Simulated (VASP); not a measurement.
# B3N2 in VASP: further runs

B3N2 is run at these levels: PBE; tasks: single point.

All numbers are computed with VASP 6.6.1; they aren't measurements. Logs are shortened: lines on timing, memory, paths and dates and some standing lists are left out, and cuts for length are marked.

**1. The cell of the first run**

The typed cell holds 10 atoms: a = 3.446 Å, b = 4.278 Å, c = 5.970 Å, α = 89.96°, β = 89.99°, γ = 90.01°.

**2. Single point, PBE**

File INCAR:

```
SYSTEM = B3N2
ALGO = Normal ; EDIFF = 1E-6
ENCUT = 1330 ; GGA = PE
GGA_COMPAT = .FALSE. ; ISIF = 2
ISMEAR = 0 ; LASPH = .TRUE.
LCHARG = .FALSE. ; LREAL = .FALSE.
LWAVE = .FALSE. ; NBANDS = 30
NELM = 120 ; PREC = Accurate
SIGMA = 0.2
```

File KPOINTS:

```
k-points
0
G
  6 6 4
  0 0 0
```

File POSCAR:

```
B3N2
1.0
   -3.4457000808     -0.0001849382      0.0003757348
    0.0004952482     -0.0015073528     -4.2775998277
   -0.0003118661     -5.9704538703     -0.0020647494
B N
6 4
Direct
    0.6653121646      1.0000674621      1.0000185618
    0.1653011174      1.0000783829      0.5000185570
    0.1675124390      0.9997779071      0.8327549443
    0.6674800139      0.9997689642      0.3327739630
    0.6674611613      1.0001602395      0.6672454035
    0.1674509275      1.0001529248      0.1672302413
    0.0000029200      0.2425741581      0.9997670151
    0.4999714587      0.2425836887      0.4998080051
   -0.0002411011      0.7574152596      1.0001574742
    0.4997488988      0.7574210129      0.5002258348
```

Potentials or basis: VASP PAW PBE potentials, release 64 (B_h, N_h).

Started as:

```sh
$ cat potpaw_PBE.64/B_h/POTCAR potpaw_PBE.64/N_h/POTCAR > POTCAR
$ mpirun -np 1 vasp_std > vasp.out
```

OUTCAR:

```text
SYSTEM = B3N2
   EDIFF = 1E-6
   ENCUT = 1330
   GGA = PE
   ISIF = 2
   ISMEAR = 0
   LASPH = .TRUE.
   LREAL = .FALSE.
   NELM = 120
   PREC = Accurate

 ion  position               nearest neighbor table
   1  0.665  0.000  0.000-
   2  0.165  0.000  0.500-
   3  0.168  1.000  0.833-
   4  0.667  1.000  0.333-
   5  0.667  0.000  0.667-
   6  0.167  0.000  0.167-
   7  0.000  0.243  1.000-
   8  0.500  0.243  0.500-
   9  1.000  0.757  0.000-
  10  0.500  0.757  0.500-

  LATTYP: Found a triclinic cell.
 ALAT       =     4.2776001220
 B/A-ratio  =     1.7175747713
 C/A-ratio  =     0.8055217898
 COS(alpha) =     0.0000448515
 COS(beta)  =     0.0002248027
 COS(gamma) =     0.5827836638

  Lattice vectors:

 A1 = (  -0.0004952482,   0.0015073528,   4.2775998277)
 A2 = (  -0.0001833821,   5.9719612231,   4.2796645771)
 A3 = (  -3.4457000808,  -0.0001849382,   0.0003757348)

Analysis of symmetry for initial positions (statically):
=====================================================================
 Subroutine PRICEL returns:
 Original cell was already a primitive cell.

 Routine SETGRP: Setting up the symmetry group for a
 triclinic supercell.

 Subroutine GETGRP returns: Found  1 space group operations
 (whereof  1 operations were pure point group operations)
 out of a pool of  2 trial point group operations.

The static configuration has the point symmetry C_1 .

Analysis of symmetry for dynamics (positions and initial velocities):
=====================================================================
 Subroutine PRICEL returns:
 Original cell was already a primitive cell.

 Routine SETGRP: Setting up the symmetry group for a
 triclinic supercell.

 Subroutine GETGRP returns: Found  1 space group operations
 (whereof  1 operations were pure point group operations)
 out of a pool of  2 trial point group operations.

The dynamic configuration has the point symmetry C_1 .

 Subroutine INISYM returns: Found  1 space group operations
 (whereof  1 operations are pure point group operations),
 and found     1 'primitive' translations

----------------------------------------------------------------------------------------

                                     Primitive cell

  volume of cell :      88.0005

  direct lattice vectors                    reciprocal lattice vectors
    -3.445700081 -0.000184938  0.000375735    -0.290216790  0.000015171 -0.000033606
     0.000495248 -0.001507353 -4.277599828    -0.000025496  0.000080848 -0.233775990
    -0.000311866 -5.970453870 -0.002064749     0.000008996 -0.167491475  0.000059022

  length of vectors
     3.445700106  4.277600122  5.970454235     0.290216792  0.233776005  0.167491486

  position of ions in fractional coordinates (direct lattice)
     0.665312165  0.000067462  0.000018562
     0.165301117  0.000078383  0.500018557
     0.167512439  0.999777907  0.832754944
     0.667480014  0.999768964  0.332773963
     0.667461161  0.000160239  0.667245403
     0.167450927  0.000152925  0.167230241
     0.000002920  0.242574158  0.999767015
     0.499971459  0.242583689  0.499808005
     0.999758899  0.757415260  0.000157474
     0.499748899  0.757421013  0.500225835

  ion indices of the primitive-cell ions
   primitive index   ion index
                 1           1
                 2           2
                 3           3
                 4           4
                 5           5
                 6           6
                 7           7
                 8           8
                 9           9
                10          10

----------------------------------------------------------------------------------------

 KPOINTS: k-points

Automatic generation of k-mesh.
 Grid dimensions read from file:
 generate k-points for:    6    6    4

 Generating k-lattice:

  Cartesian coordinates                     Fractional coordinates (reciprocal lattice)
    -0.048369465  0.000002529 -0.000005601     0.166666667  0.000000000 -0.000000000
    -0.000004249  0.000013475 -0.038962665    -0.000000000  0.166666667  0.000000000
     0.000002249 -0.041872869  0.000014756    -0.000000000 -0.000000000  0.250000000

  Length of vectors
     0.048369465  0.038962668  0.041872871

  Shift w.r.t. Gamma in fractional coordinates (k-lattice)
     0.000000000  0.000000000  0.000000000

 Subroutine IBZKPT returns following result:
 ===========================================

 Found     76 irreducible k-points:

 Following reciprocal coordinates:
            Coordinates               Weight
  0.000000  0.000000  0.000000      1.000000
  0.166667 -0.000000  0.000000      2.000000
  0.333333 -0.000000 -0.000000      2.000000
  0.500000 -0.000000  0.000000      1.000000
 -0.000000  0.166667  0.000000      2.000000
  0.166667  0.166667  0.000000      2.000000
[... 16 lines left out ...]
  0.333333  0.000000  0.250000      2.000000
  0.500000 -0.000000  0.250000      2.000000
 [... further k-points ...]
   k-points           NKPTS =     76   k-points in BZ     NKDIM =     76   number of bands    NBANDS=     30
   number of dos      NEDOS =    301   number of ions     NIONS =     10
   total plane-waves  NPLWV = 163296
   dimension x,y,z NGX =    42 NGY =   54 NGZ =   72
   dimension x,y,z NGXF=    84 NGYF=  108 NGZF=  144
   ions per type =               6   4
   NGX,Y,Z   is equivalent  to a cutoff of  20.26, 20.99, 20.05 a.u.
   NGXF,Y,Z  is equivalent  to a cutoff of  40.53, 41.97, 40.10 a.u.
 SYSTEM =  B3N2
   PREC   = accura    normal or accurate (medium, high low for compatibility)
   ISTART =      0    job   : 0-new  1-cont  2-samecut
   ICHARG =      2    charge: 1-file 2-atom 10-const
   ISPIN  =      1    spin polarized calculation?
   LNONCOLLINEAR =      F non collinear calculations
   LSORBIT =      F    spin-orbit coupling
   LASPH  =      T    aspherical Exc in radial PAW
   ENCUT  = 1330.0 eV  97.75 Ry    9.89 a.u.  10.25 12.72 17.75*2*pi/ulx,y,z
   NELM   =    120;   NELMIN=  2; NELMDL= -5     # of ELM steps
   EDIFF  = 0.1E-05   stopping-criterion for ELM
   LREAL  =      F    real-space projection
   EDIFFG = 0.1E-04   stopping-criterion for IOM
   NSW    =      0    number of steps for IOM
   IBRION =     -1    ionic relax: 0-MD 1-quasi-New 2-CG
   NFREE  =      0    steps in history (QN), initial steepest desc. (CG)
   ISIF   =      2    stress and relaxation
   ISYM   =      2    0-nonsym 1-usesym 2-fastsym
   POTIM  = 0.5000    time-step for ionic-motion
   TEBEG  =    0.0;   TEEND  =   0.0 temperature during run
   PSTRESS=    0.0 pullay stress
   NELECT =      38.0000    total number of electrons
   NUPDOWN=      -1.0000    fix difference up-down
   EMIN   =  10.00;   EMAX   =-10.00  energy-range for DOS
   EFERMI =   0.00;   METHOD = LEGACY
   ISMEAR =     0;   SIGMA  =   0.20  broadening in eV -4-tet -1-fermi 0-gaus
   EFERMI_NEDOS =   21; number of points for ismear=-14 and -15
   IALGO  =     38    algorithm
   IMIX   =      4    mixing-type and parameters
     AMIX     =   0.40;   BMIX     =  1.00
     AMIX_MAG =   1.60;   BMIX_MAG =  1.00
  volume/ion in A,a.u.               =       8.80        59.39
  Fermi-wavevector in a.u.,A,eV,Ry     =   1.237393  2.338334 20.832451  1.531142
  Thomas-Fermi vector in A             =   2.371962
   LORBIT       =      0    0 simple, 1 ext, 2 COOP (PROOUT), +10 PAW based schemes
   GGA     = PE    functional components
   LHFCALC =     F    Hartree Fock is set to
   AEXX    =    0.0000 exact exchange contribution
   IVDW    =     0    specifies the selected vdW correction
   LEPSILON=     F    determine dielectric tensor
   LRPA    =     F    only Hartree local field effects (RPA)
 non-spin polarized calculation
 Gauss-broadening in eV      SIGMA  =   0.20
  energy-cutoff  :     1330.00
  volume of cell :       88.00
 maximum number of plane-waves:      9744
 NGX is ok and might be reduce to    42

 number of electron      38.0000000 magnetization

 Free energy of the ion-electron system (eV)
  ---------------------------------------------------
  ext. energy  EPLUGINS =         0.00000000
  ---------------------------------------------------
  free energy    TOTEN  =       -68.03494618 eV

  energy without entropy =      -68.03487697  energy(sigma->0) =      -68.03491157

 E-fermi :   5.2538     XC(G=0): -10.3605

 val. band max:        4.8210525715   @ k =   0.0000   0.5000   0.0000
 cond. band min:       5.6608131937   @ k =   0.0000   0.0000   0.0000
 fundamental gap:      0.8397606223
 Fermi energy:         5.2537916960

 k-point     1 :       0.0000    0.0000    0.0000
  band No.  band energies     occupation
      1     -15.2892      2.00000
      2     -14.6939      2.00000
      3      -9.3101      2.00000
      4      -8.6438      2.00000
      5      -6.5352      2.00000
      6      -3.0898      2.00000
[... 22 lines left out ...]
     29      14.2688      0.00000
     30      14.4646      0.00000

 k-point     2 :       0.1667   -0.0000    0.0000
  band No.  band energies     occupation
      1     -15.1868      2.00000
      2     -14.6582      2.00000
      3      -9.1956      2.00000
      4      -8.6028      2.00000
      5      -6.2931      2.00000
      6      -4.2681      2.00000
[... 22 lines left out ...]
     29      14.0187      0.00000
     30      14.1425      0.00000

 k-point     3 :       0.3333   -0.0000   -0.0000
  band No.  band energies     occupation
      1     -14.9374      2.00000
      2     -14.6152      2.00000
      3      -8.9165      2.00000
      4      -8.5533      2.00000
      5      -5.5840      2.00000
      6      -5.5810      2.00000
[... 682 lines left out ...]
     29      13.6046      0.00000
     30      13.6961      0.00000

 k-point    24 :       0.5000   -0.0000    0.2500
  band No.  band energies     occupation
      1     -14.6960      2.00000
      2     -14.6959      2.00000
      3      -8.6454      2.00000
      4      -8.6452      2.00000
      5      -6.3277      2.00000
      6      -6.3276      2.00000
[... 22 lines left out ...]
     29      13.9773      0.00000
     30      13.9791      0.00000

 [... further k-points ...]

------------------------ aborting loop because EDIFF is reached ----------------------------------------

  FORCE on cell =-STRESS in cart. coord.  units (eV):
  Direction    XX          YY          ZZ          XY          YZ          ZX
  --------------------------------------------------------------------------------------
  -------------------------------------------------------------------------------------
  Total       -0.0861424     -0.0991057     -0.0274495     -0.0032108      0.0268997     -0.0096624
  in kB       -1.5683493     -1.8043642     -0.4997578     -0.0584574      0.4897479     -0.1759184
  external PRESSURE =      -1.2908238 kB  Pullay stress =       0.0000000 kB

 VOLUME and BASIS-vectors are now :
 -----------------------------------------------------------------------------
  energy-cutoff  :     1330.00
  volume of cell :       88.00
      direct lattice vectors                 reciprocal lattice vectors
    -3.445700081 -0.000184938  0.000375735    -0.290216790  0.000015171 -0.000033606
     0.000495248 -0.001507353 -4.277599828    -0.000025496  0.000080848 -0.233775990
    -0.000311866 -5.970453870 -0.002064749     0.000008996 -0.167491475  0.000059022

 POSITION                                       TOTAL-FORCE (eV/Angst)
 -----------------------------------------------------------------------------------
     -2.29247     -0.00023     -0.00004         0.006103      0.001768      0.002465
     -0.56973     -2.98537     -0.00131         0.006904     -0.000054      0.002903
     -0.57696     -4.97346     -4.27831         0.000071      0.002604     -0.008161
     -2.29954     -1.98844     -4.27705         0.000057      0.001890     -0.008093
     -2.30008     -3.98388     -0.00181        -0.000847     -0.001693      0.005324
     -0.57704     -0.99847     -0.00094        -0.000268     -0.000526      0.006379
     -0.00020     -5.96943     -1.03970         0.001648     -0.013702     -0.007041
     -1.72279     -2.98454     -1.03852        -0.000012     -0.010100     -0.006590
     -3.44449     -0.00227     -3.23954        -0.007077      0.006885      0.006291
     -1.72177     -2.98781     -3.24079        -0.006580      0.012928      0.006523
 -----------------------------------------------------------------------------------
    total drift:                                0.000014      0.000001     -0.000040

  FREE ENERGIE OF THE ION-ELECTRON SYSTEM (eV)
  ---------------------------------------------------
  free  energy   TOTEN  =       -68.0349461784 eV

  energy  without entropy=      -68.0348769674  energy(sigma->0) =      -68.03491157
```

It took 14 min on 1 thread of Intel Xeon Platinum 8488C (Sapphire Rapids), shared host; peak memory 0.79 GiB.

What came out:

- Free energy: -68.0349 eV
- Pressure: -0.1 GPa
- Largest force: 0.016 eV/Å
- Band gap on the k mesh: zero (bands 19 and 20 overlap by 4.53 eV)

Forces on the atoms (eV/Å):
```
B    0.006  0.002  0.002
B    0.007  0.000  0.003
B    0.000  0.003 -0.008
B    0.000  0.002 -0.008
B   -0.001 -0.002  0.005
B    0.000 -0.001  0.006
N    0.002 -0.014 -0.007
N    0.000 -0.010 -0.007
N   -0.007  0.007  0.006
N   -0.007  0.013  0.007
```

**3. Single point, PBE, collinear spin, ferromagnetic start**

File INCAR:

```
SYSTEM = B3N2
PREC = Accurate ; ENCUT = 1330
EDIFF = 1E-6 ; ISMEAR = 0
SIGMA = 0.1 ; LREAL = .FALSE.
LASPH = .TRUE. ; NELM = 200
ALGO = Normal ; ISIF = 2
LWAVE = .FALSE. ; LCHARG = .FALSE.
ISPIN = 2 ; MAGMOM = 0 0 0 1 1
LORBIT = 11 ; GGA = PE
NBANDS = 22 ; GGA_COMPAT = .FALSE.
```

File KPOINTS:

```
Automatic mesh
0
G
  6 6 4
  0 0 0
```

File POSCAR:

```
B3N2
1.0
    3.4477206273      0.0000000000      0.0000000000
   -1.7238603136      2.9858136484      0.0000000000
    0.0000000000      0.0000000000      4.4012131937
B N
3 2
Direct
    0.3358509262      0.0000000000      0.0000000000
    0.0000000000      0.3358509262      0.0000000000
    0.6641490738      0.6641490738      0.0000000000
    0.0000000000      0.0000000000      0.7651521541
    0.0000000000      0.0000000000      0.2348478459
```

Potentials or basis: VASP PAW PBE potentials, release 64 (B_h, N_h).

Started as:

```sh
$ cat potpaw_PBE.64/B_h/POTCAR potpaw_PBE.64/N_h/POTCAR > POTCAR
$ mpirun -np 1 vasp_std > vasp.out
```

Wall time 1.8 min (1 thread of Intel Xeon Platinum 8488C (Sapphire Rapids), shared host); peak memory 0.42 GiB.

It converged, with:

| Item | Value |
| --- | --- |
| Free energy | -33.8457 eV |
| Pressure | -0.4 GPa |
| Largest force | 0.038 eV/Å |
| Net moment | 0.50 μB per cell |
| Site moments | B +0.00; N +0.13 μB |
| Valence electrons inside the program's atomic spheres | B 0.57; N 2.23 |

Forces in eV/Å, atoms in the order of the input:
```
B   -0.038  0.000  0.000
B    0.019 -0.033  0.000
B    0.019  0.033  0.000
N    0.000  0.000 -0.030
N    0.000  0.000  0.030
```

Stress tensor (GPa, compression positive):
```
-0.15  0.00  0.00
 0.00 -0.15  0.00
 0.00  0.00 -0.77
```

Levels at points of the mesh, in eV from the Fermi level:
Spin up:
```csv
k point,band 6,band 7,band 8,band 9,band 10,band 11,band 12,band 13,band 14,band 15
"(0.00, 0.00, 0.00)",-7.15,-3.24,-3.24,-1.86,0.38,0.38,0.74,3.81,8.66,9.32
"(0.50, 0.00, 0.00)",-5.79,-5.53,-3.83,-0.99,1.03,4.09,5.79,6.75,7.74,8.83
"(0.00, 0.00, 0.50)",-4.02,-3.61,-3.61,-2.87,-1.84,0.53,0.53,2.68,8.69,8.69
"(0.50, 0.00, 0.50)",-5.39,-4.24,-3.90,-2.43,-0.61,4.30,4.81,7.85,8.31,8.49
```
Spin down:
| k point | band 6 | band 7 | band 8 | band 9 | band 10 | band 11 | band 12 | band 13 |
| --- | --- | --- | --- | --- | --- | --- | --- | --- |
| (0.00, 0.00, 0.00) | -6.70 | -3.09 | -3.09 | -1.87 | 0.41 | 0.41 | 1.57 | 3.99 |
| (0.50, 0.00, 0.00) | -5.70 | -5.48 | -3.70 | -0.86 | 1.92 | 4.18 | 5.85 | 6.79 |
| (0.00, 0.00, 0.50) | -3.45 | -3.45 | -3.33 | -2.18 | -1.84 | 0.56 | 0.56 | 2.81 |
| (0.50, 0.00, 0.50) | -5.34 | -4.10 | -3.21 | -1.70 | -0.49 | 4.39 | 4.87 | 7.89 |

Caveat: a moment this small can come from the mesh or the smearing.

The gap in the log of VASP goes by the Fermi energy; the results here count the filled bands.